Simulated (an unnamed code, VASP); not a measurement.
**BN in VASP and in the unnamed code**

```
B N
1.0
     2.54593    0.00000    0.00000
    -1.27297    2.20484    0.00000
     0.00000    0.00000    8.36897
B N
4 4
Direct
  0.00000 0.00000 0.00040
  0.33333 0.66667 0.24970
  0.00000 0.00000 0.50040
  0.66667 0.33333 0.74970
  0.00000 0.00000 0.18698
  0.33333 0.66667 0.43793
  0.00000 0.00000 0.68698
  0.66667 0.33333 0.93793
```

Alike in both runs: task single point; functional r2SCAN; dispersion rVV10; k mesh 12 × 12 × 4; occupations fermi-dirac, width 0.03 eV; no spin polarisation.

|  | VASP | unnamed code |
| --- | --- | --- |
| version | VASP 6.6.1 | unnamed code |
| potentials or method | VASP PAW PBE potentials, release 64 (B, N) | plane waves, PAW |
| plane-wave cutoff (eV) | 660 | 500 |
| valence electrons in the cell | 32 | 32 |

VASP gave:

- gap on the k mesh at the Fermi level (eV): 6.02
- pressure (GPa): 1.2

**Question.** Which values does the unnamed code return?

**Answer.** gap on the k mesh at the Fermi level (eV): 6.04; pressure (GPa): 0.0.

VASP's potentials were made for PBE, not for r2SCAN.

How long it took:

|  | VASP | unnamed code |
| --- | --- | --- |
| wall time | not given | 23 s |
| run on | 1 core | 4 threads |
| processor | AMD EPYC 9755 | Intel Xeon at 2.5 GHz (Skylake/Cascade Lake) |
| launch command | `mpirun -np 1 vasp_std > vasp.out` | `dft run input.yaml --threads 4 --pin off --max-ram 4608MiB --backend cpu --events-out ev --progress --plain --runs-dir out` |

Each run was timed once on a host shared with other jobs, which can slow it. A time includes anything else that the run computed. The unnamed code was a development build.
